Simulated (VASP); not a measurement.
**BC5: single point with PBE+D3(BJ)**

The system is BC5.

```
CELL_PARAMETERS angstrom
2.55155 0.00000 0.00000
-1.27578 2.20971 0.00000
0.00000 0.00000 6.39966
ATOMIC_POSITIONS crystal
B 0.33333 0.66667 0.00759
C 0.33333 0.66667 0.25951
C 0.66667 0.33333 0.33903
C 0.00000 0.00000 0.66456
C 0.66667 0.33333 0.58136
C 0.00000 0.00000 0.89894
```

```json
{
 "Program": "VASP 6.6.1",
 "Task": "single point",
 "Functional": "PBE",
 "Dispersion": "D3(BJ)",
 "Potentials or basis": "VASP PAW PBE potentials, release 64 (B, C)",
 "Cutoff": "600 eV",
 "k mesh": "9 × 9 × 4",
 "Occupations": "fermi-dirac, width 0.1 eV",
 "Spin": "no spin polarisation",
 "Dipole correction": "no",
 "Further INCAR settings": "ALGO = Normal; EDIFF = 1e-06; NBANDS = 20"
}
```

```
Pressure                   : -5.4 GPa
Largest force              : 0.123 eV/Å
Band gap on the k mesh     : zero (an odd number of electrons rules out a gap without spin polarisation)
Dispersion energy per atom : -0.191 eV
```

Forces in eV/Å, atoms in the order of the input:
```
B    0.000  0.000 -0.123
C    0.000  0.000  0.040
C    0.000  0.000 -0.012
C    0.000  0.000 -0.058
C    0.000  0.000  0.035
C    0.000  0.000  0.118
```

Levels at points of the mesh, in eV from the Fermi level:
```tsv
k point	band 10	band 11	band 12	band 13	band 14	band 15
(0.00, 0.00, 0.00)	0.85	2.60	2.60	6.82	6.82	7.02
(0.00, 0.00, 0.50)	-0.14	2.24	2.24	7.68	7.68	8.24
```

Run time: 32 s on 1 thread of Intel Xeon 8481C (shared host), peak memory 0.19 GiB.

Caveat: three body term missing; the cell stands under tension; an odd number of electrons without spin polarisation forces a metal; a magnetic or distorted state may lie lower.
